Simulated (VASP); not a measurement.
# KC in VASP: notebook, part 2 of 2

VASP 6.6.1. The steps go on from the part before.

## (4) Single point, PBE

This run uses another cell than the first one, of 26.85 Å³/atom.

The input, INCAR:

```
SYSTEM = KC
PREC = Accurate
ENCUT = 520
EDIFF = 1E-6
ISMEAR = 0
SIGMA = 0.1
LREAL = .False.
LASPH = .True.
NELM = 80
ALGO = Normal
ISIF = 2
LWAVE = .False.
LCHARG = .True.
GGA = PE
LELF = .True.
LVHAR = .True.
NBANDS = 36
```

The input, KPOINTS:

```
regular mesh
0
Gamma
  4 4 2
  0 0 0
```

The input, POSCAR:

```
KC
1.0
    2.6005212452     -0.0001799565     -4.0453338235
   -4.4080979580      3.0458473015      0.0097226164
    6.1664437498      6.0192493045      3.9959323968
K C
4 4
Direct
    0.8748933683      0.7485164445      0.1252468792
    0.3748917497      0.7484718393      0.6252502783
    0.6251442622      0.2515591726      0.3747627180
    0.1250985371      0.2515123722      0.8747680444
    0.5530433950      0.1061422402      0.0514057992
    0.0530668067      0.1060906105      0.5514176507
    0.9469302462      0.8938583252      0.4485644047
    0.4469316350      0.8938489954      0.9485842256
```

Potentials or basis: VASP PAW PBE potentials, release 64 (K_sv, C).

The run is started by

```bash
$ cat potpaw_PBE.64/K_sv/POTCAR potpaw_PBE.64/C/POTCAR > POTCAR
$ mpirun -np 1 vasp_std > vasp.out
```

OUTCAR:

```text
SYSTEM = KC
   PREC = Accurate
   ENCUT = 520
   EDIFF = 1E-6
   ISMEAR = 0
   LREAL = .False.
   LASPH = .True.
   NELM = 80
   ISIF = 2
   GGA = PE

 ion  position               nearest neighbor table
   1  0.875  0.749  0.125-   3 3.67   4 3.70
   2  0.375  0.748  0.625-   4 3.67   3 3.70
   3  0.625  0.252  0.375-   1 3.67   2 3.70
   4  0.125  0.252  0.875-   2 3.67   1 3.70
   5  0.553  0.106  0.051-   8 1.27
   6  0.053  0.106  0.551-   7 1.27
   7  0.947  0.894  0.449-   6 1.27
   8  0.447  0.894  0.949-   5 1.27

  LATTYP: Found a triclinic cell.
 ALAT       =     5.3693184823
 B/A-ratio  =     0.8956628969
 C/A-ratio  =     1.7690558831
 COS(alpha) =     0.0028458011
 COS(beta)  =     0.1752846833
 COS(gamma) =     0.4501739274

  Lattice vectors:

 A1 = (  -1.8075767128,   3.0456673450,  -4.0356112071)
 A2 = (   2.6005212452,  -0.0001799565,  -4.0453338235)
 A3 = (  -6.1664437498,  -6.0192493045,  -3.9959323968)

Analysis of symmetry for initial positions (statically):
=====================================================================
 Subroutine PRICEL returns:
 Original cell was already a primitive cell.

 Routine SETGRP: Setting up the symmetry group for a
 triclinic supercell.

 Subroutine GETGRP returns: Found  1 space group operations
 (whereof  1 operations were pure point group operations)
 out of a pool of  2 trial point group operations.

The static configuration has the point symmetry C_1 .

Analysis of symmetry for dynamics (positions and initial velocities):
=====================================================================
 Subroutine PRICEL returns:
 Original cell was already a primitive cell.

 Routine SETGRP: Setting up the symmetry group for a
 triclinic supercell.

 Subroutine GETGRP returns: Found  1 space group operations
 (whereof  1 operations were pure point group operations)
 out of a pool of  2 trial point group operations.

The dynamic configuration has the point symmetry C_1 .

 Subroutine INISYM returns: Found  1 space group operations
 (whereof  1 operations are pure point group operations),
 and found     1 'primitive' translations

----------------------------------------------------------------------------------------

                                     Primitive cell

  volume of cell :     214.8118

  direct lattice vectors                    reciprocal lattice vectors
     2.600521245 -0.000179957 -4.045333824     0.056386449  0.082278589 -0.210954321
    -4.408097958  3.045847301  0.009722616    -0.113351076  0.164501314 -0.072874452
     6.166443750  6.019249304  3.995932397     0.057359348  0.082895540  0.036869463

  length of vectors
     4.809099346  5.358041426  9.498624449     0.233347216  0.212649558  0.107336493

  position of ions in fractional coordinates (direct lattice)
     0.874893368  0.748516444  0.125246879
     0.374891750  0.748471839  0.625250278
     0.625144262  0.251559173  0.374762718
     0.125098537  0.251512372  0.874768044
     0.553043395  0.106142240  0.051405799
     0.053066807  0.106090610  0.551417651
     0.946930246  0.893858325  0.448564405
     0.446931635  0.893848995  0.948584226
[... 40 lines left out ...]
  0.000000  0.000000  0.000000      1.000000
  0.250000 -0.000000  0.000000      2.000000
  0.500000 -0.000000  0.000000      1.000000
  0.000000  0.250000  0.000000      2.000000
  0.250000  0.250000  0.000000      2.000000
  0.500000  0.250000  0.000000      2.000000
[... 12 lines left out ...]
  0.250000  0.500000  0.500000      2.000000
  0.500000  0.500000  0.500000      1.000000
   k-points           NKPTS =     20   k-points in BZ     NKDIM =     20   number of bands    NBANDS=     36
   number of dos      NEDOS =    301   number of ions     NIONS =      8
   total plane-waves  NPLWV = 103680
   dimension x,y,z NGX =    36 NGY =   40 NGZ =   72
   dimension x,y,z NGXF=    72 NGYF=   80 NGZF=  144
   ions per type =               4   4
   NGX,Y,Z   is equivalent  to a cutoff of  12.44, 12.41, 12.60 a.u.
   NGXF,Y,Z  is equivalent  to a cutoff of  24.89, 24.82, 25.20 a.u.
 SYSTEM =  KC
   PREC   = accura    normal or accurate (medium, high low for compatibility)
   ISTART =      0    job   : 0-new  1-cont  2-samecut
   ICHARG =      2    charge: 1-file 2-atom 10-const
   ISPIN  =      1    spin polarized calculation?
   LNONCOLLINEAR =      F non collinear calculations
   LSORBIT =      F    spin-orbit coupling
   LASPH  =      T    aspherical Exc in radial PAW
   ENCUT  =  520.0 eV  38.22 Ry    6.18 a.u.   8.94  9.96 17.66*2*pi/ulx,y,z
   NELM   =     80;   NELMIN=  2; NELMDL= -5     # of ELM steps
   EDIFF  = 0.1E-05   stopping-criterion for ELM
   LREAL  =      F    real-space projection
   EDIFFG = 0.1E-04   stopping-criterion for IOM
   NSW    =      0    number of steps for IOM
   IBRION =     -1    ionic relax: 0-MD 1-quasi-New 2-CG
   NFREE  =      0    steps in history (QN), initial steepest desc. (CG)
   ISIF   =      2    stress and relaxation
   ISYM   =      2    0-nonsym 1-usesym 2-fastsym
   POTIM  = 0.5000    time-step for ionic-motion
   TEBEG  =    0.0;   TEEND  =   0.0 temperature during run
   PSTRESS=    0.0 pullay stress
   NELECT =      52.0000    total number of electrons
   NUPDOWN=      -1.0000    fix difference up-down
   EMIN   =  10.00;   EMAX   =-10.00  energy-range for DOS
   EFERMI =   0.00;   METHOD = LEGACY
   ISMEAR =     0;   SIGMA  =   0.10  broadening in eV -4-tet -1-fermi 0-gaus
   EFERMI_NEDOS =   21; number of points for ismear=-14 and -15
   IALGO  =     38    algorithm
   IMIX   =      4    mixing-type and parameters
     AMIX     =   0.40;   BMIX     =  1.00
     AMIX_MAG =   1.60;   BMIX_MAG =  1.00
  volume/ion in A,a.u.               =      26.85       181.20
  Fermi-wavevector in a.u.,A,eV,Ry     =   1.020289  1.928067 14.163524  1.040990
  Thomas-Fermi vector in A             =   2.153850
   LORBIT       =      0    0 simple, 1 ext, 2 COOP (PROOUT), +10 PAW based schemes
   GGA     = PE    functional components
   LHFCALC =     F    Hartree Fock is set to
   AEXX    =    0.0000 exact exchange contribution
   IVDW    =     0    specifies the selected vdW correction
   LEPSILON=     F    determine dielectric tensor
   LRPA    =     F    only Hartree local field effects (RPA)
 non-spin polarized calculation
 Gauss-broadening in eV      SIGMA  =   0.10
  energy-cutoff  :      520.00
  volume of cell :      214.81
 maximum number of plane-waves:      5802
   NGX = 17   NGY = 19   NGZ = 35

 number of electron      52.0000002 magnetization

 Free energy of the ion-electron system (eV)
  ---------------------------------------------------
  ext. energy  EPLUGINS =         0.00000000
  ---------------------------------------------------
  free energy    TOTEN  =       -39.15752689 eV

  energy without entropy =      -39.15752689  energy(sigma->0) =      -39.15752689

 E-fermi :  -0.4431     XC(G=0):  -7.2009

 val. band max:       -1.0014658320   @ k =   0.5000   0.2500   0.0000
 cond. band min:       2.2879082256   @ k =   0.5000   0.5000   0.5000
 fundamental gap:      3.2893740576
 Fermi energy:        -0.4431279874

 k-point     1 :       0.0000    0.0000    0.0000
  band No.  band energies     occupation
      1     -30.0992      2.00000
      2     -30.0681      2.00000
      3     -30.0676      2.00000
      4     -30.0376      2.00000
      5     -13.7408      2.00000
      6     -13.7404      2.00000
[... 769 lines left out ...]
     35       6.2388      0.00000
     36       6.3654      0.00000

------------------------ aborting loop because EDIFF is reached ----------------------------------------

  FORCE on cell =-STRESS in cart. coord.  units (eV):
  Direction    XX          YY          ZZ          XY          YZ          ZX
  --------------------------------------------------------------------------------------
  -------------------------------------------------------------------------------------
  Total        0.0337347      0.3126533     -0.0375122      0.0163031      0.0080287     -0.0029212
  in kB        0.2516110      2.3319293     -0.2797855      0.1215969      0.0598819     -0.0217879
  external PRESSURE =       0.7679183 kB  Pullay stress =       0.0000000 kB

 VOLUME and BASIS-vectors are now :
 -----------------------------------------------------------------------------
  energy-cutoff  :      520.00
  volume of cell :      214.81
      direct lattice vectors                 reciprocal lattice vectors
     2.600521245 -0.000179957 -4.045333824     0.056386449  0.082278589 -0.210954321
    -4.408097958  3.045847301  0.009722616    -0.113351076  0.164501314 -0.072874452
     6.166443750  6.019249304  3.995932397     0.057359348  0.082895540  0.036869463

 POSITION                                       TOTAL-FORCE (eV/Angst)
 -----------------------------------------------------------------------------------
     -0.25203      3.03360     -3.03148         0.001747     -0.000047      0.001448
      1.53115      6.04320      0.98917         0.001639      0.000203      0.001389
      2.82776      3.02189     -1.02894        -0.001575     -0.000598     -0.001303
      4.61084      6.03149      2.99189        -0.001779     -0.000257     -0.001538
      1.28731      0.63262     -2.03080        -0.001240      0.113234     -0.001084
      3.07063      3.64225      1.98979        -0.001568      0.113790     -0.001117
      1.28834      5.42241     -2.02953         0.001500     -0.113316      0.001113
      3.07147      8.43221      1.99118         0.001276     -0.113010      0.001093
 -----------------------------------------------------------------------------------
    total drift:                               -0.000004     -0.000008      0.000005

  FREE ENERGIE OF THE ION-ELECTRON SYSTEM (eV)
  ---------------------------------------------------
  free  energy   TOTEN  =       -39.1575268906 eV

  energy  without entropy=      -39.1575268906  energy(sigma->0) =      -39.15752689
```

It took 5.1 min on 1 thread of Oxide Virtual Turin-like, shared host; peak memory 0.33 GiB.

Results:

| Item | Value |
| --- | --- |
| Free energy | -39.1575 eV |
| Pressure | 0.1 GPa |
| Largest force | 0.114 eV/Å |
| Band gap on the k mesh | 3.29 eV |

Forces on the atoms (eV/Å):
```
K    0.002  0.000  0.001
K    0.002  0.000  0.001
K   -0.002 -0.001 -0.001
K   -0.002  0.000 -0.002
C   -0.001  0.113 -0.001
C   -0.002  0.114 -0.001
C    0.002 -0.113  0.001
C    0.001 -0.113  0.001
```

Stress tensor (GPa, compression positive):
```
 0.03  0.01  0.00
 0.01  0.23  0.01
 0.00  0.01 -0.03
```

Levels at points of the mesh, in eV from the valence-band top:
```
           k point  band 24  band 25  band 26  band 27  band 28  band 29
(0.00, 0.00, 0.00)    -0.85    -0.78    -0.15     4.41     4.46     4.54
(0.50, 0.00, 0.00)    -0.81    -0.09    -0.09     3.61     3.61     4.53
(0.00, 0.50, 0.00)    -0.74    -0.15    -0.04     4.16     4.46     4.65
(0.50, 0.50, 0.00)    -0.81    -0.09    -0.09     3.61     3.61     4.54
(0.00, 0.00, 0.50)    -0.82    -0.43    -0.43     4.36     4.36     4.77
(0.50, 0.00, 0.50)    -0.78    -0.22     0.00     3.29     4.15     4.32
(0.00, 0.50, 0.50)    -0.76    -0.07    -0.07     4.39     4.39     4.88
(0.50, 0.50, 0.50)    -0.78    -0.22     0.00     3.29     4.16     4.32
```

A k mesh can miss the band edges.

## (5) Summary

```csv
cell,gap on the mesh (eV),pressure (GPa),largest force (eV/Å)
"a = 5.321, b = 5.329, c = 9.560 Å, angles 116.3, 63.7, 110.6°, 8 atoms, atomic positions A",3.29,0.1,0.11
"a = 4.799, b = 5.339, c = 9.543 Å, angles 99.9, 90.0, 116.7°, 8 atoms, atomic positions B",3.29,0.1,0.11
"a = 4.809, b = 5.358, c = 9.499 Å, angles 100.0, 90.2, 116.5°, 8 atoms, atomic positions C",3.29,0.1,0.11
```

Alike in all rows: task single point; level PBE; potentials or basis VASP PAW PBE potentials, release 64 (K_sv, C); no spin polarisation; k mesh 4 × 4 × 2; cutoff (eV) 520; smearing gaussian 0.1 eV.

Total energies depend on the potentials used, so only differences within one code and one set of settings carry meaning.
